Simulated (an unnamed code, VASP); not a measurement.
**Two plane-wave programs on ZrO2**

```
Zr O
1.0
     5.26000    0.00000    0.00000
     0.00000    5.06800    0.00000
     0.00000    0.00000    5.07700
Zr O
4 8
Direct
  0.96898 0.73294 0.75353
  0.03102 0.26706 0.25353
  0.46898 0.26706 0.75353
  0.53102 0.73294 0.25353
  0.63148 0.92871 0.88941
  0.36852 0.07129 0.38941
  0.13148 0.07129 0.88941
  0.86852 0.92871 0.38941
  0.76717 0.46097 0.00106
  0.23283 0.53903 0.50106
  0.26717 0.53903 0.00106
  0.73283 0.46097 0.50106
```

Alike in both runs: functional PBE; k mesh 4 × 4 × 4; occupations fermi-dirac, width 0.02 eV; no spin polarisation.

The unnamed code relaxed the structure, and its values are those at the end. VASP's run is a single point on that final structure, the one shown.

```csv
,VASP,unnamed code
version,VASP 6.6.1,unnamed code
potentials or method,"VASP PAW PBE potentials, release 64 (Zr_sv, O)","plane-wave PAW, scalar-relativistic"
plane-wave cutoff (eV),600,420
valence electrons in the cell,96,96
```

```tsv
	VASP	unnamed code	unnamed code less VASP
gap on the k mesh at the Fermi level (eV)	3.90	3.91	+0.007
pressure (GPa)	5.6	5.5	-0.11
rms of the force components (eV/Å)	0.009	0.004	-0.0051
```

With one functional, cell and mesh, what is left measures potentials, basis and numerics. The unnamed code's warnings: stress scf threshold loose.

How long it took:

|  | unnamed code | VASP |
| --- | --- | --- |
| wall time | 67 s | not given |
| run on | 1 thread | 1 core |
| processor | Intel Xeon Platinum 8259CL (Skylake/Cascade Lake) | virtual AMD Turin |
| launch command | `dft run input.yaml --threads 1 --pin off --max-ram 3072MiB --backend cpu --events-out ev --progress --plain --runs-dir out` | `mpirun -np 1 vasp_std > vasp.out` |

Each time is that of a single run on a host shared with other jobs, which can slow it. The unnamed code's time covers its whole relaxation, of 6 steps. The unnamed code was a development build.
